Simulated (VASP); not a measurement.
Wanted: the native input for a VASP 6.6.1 run.

* Task: single point
* Functional: PBE
* Potentials or basis: VASP PAW PBE potentials, release 64 (Na_pv, H)
* Cutoff: 520 eV
* k mesh: 4 × 4 × 1
* Occupations: gaussian, width 0.1 eV
* Spin: no spin polarisation
* Dipole correction: yes
* Further INCAR settings: ALGO = Normal; EDIFF = 1e-06; NBANDS = 40

The structure of Na4H lies in POSCAR:

```
Na4H
1.0
    7.2665057608      0.0000000000      0.0000000000
   -2.4221685869      6.8509273320      0.0000000000
    0.0000000000      0.0000000000     20.9665385532
Na H
8 2
Direct
    0.2500000000      0.2500000000      0.1907801800
    0.2500000000      0.7500000000      0.1907801800
    0.7500000000      0.2500000000      0.1907801800
    0.7500000000      0.7500000000      0.1907801800
    0.0000000000      0.0000000000      0.3322693699
    0.0000000000      0.5000000000      0.3322693699
    0.5000000000      0.0000000000      0.3322693699
    0.5000000000      0.5000000000      0.3322693699
   -0.0812632673      0.7500000000      0.3537321401
    0.0812632673      0.7500000000      0.3537321401
```

One way to write it, as run:

INCAR

```
SYSTEM = Na4H
PREC     = Accurate       ! precision mode
ENCUT    = 520            ! plane-wave cutoff, eV
EDIFF    = 1E-6           ! SCF threshold, eV
ISMEAR   = 0              ! smearing method
SIGMA    = 0.1            ! smearing width, eV
LREAL    = .FALSE.        ! projectors in reciprocal space
LASPH    = .TRUE.         ! aspherical terms in the spheres
NELM     = 60             ! most SCF steps
ALGO     = Normal         ! electronic algorithm
ISIF     = 2              ! what is computed and relaxed
LWAVE    = .FALSE.        ! write WAVECAR
LCHARG   = .TRUE.         ! write CHGCAR
LDIPOL   = .TRUE.       
IDIPOL   = 3            
DIPOL    = 0.5 0.5 0.280
GGA      = PE             ! functional
LELF     = .TRUE.         ! ELF
LVHAR    = .TRUE.       
LVACPOTAV= .TRUE.       
NBANDS   = 40             ! bands
```

KPOINTS

```
Automatic mesh
0
G
  4 4 1
  0 0 0
```

Potentials or basis: VASP PAW PBE potentials, release 64 (Na_pv, H).

Run with:

```bash
$ cat potpaw_PBE.64/Na_pv/POTCAR potpaw_PBE.64/H/POTCAR > POTCAR
$ mpirun -np 1 vasp_std > vasp.out
```

Results of the run:

- Largest force: 1.741 eV/Å
- Band gap on the k mesh: zero (bands 29 and 30 overlap by 0.66 eV)

Run time: 11 min on 1 thread of Intel(R) Xeon(R) Platinum 8488C (Sapphire Rapids), with other jobs on the host, peak memory 1.1 GiB.
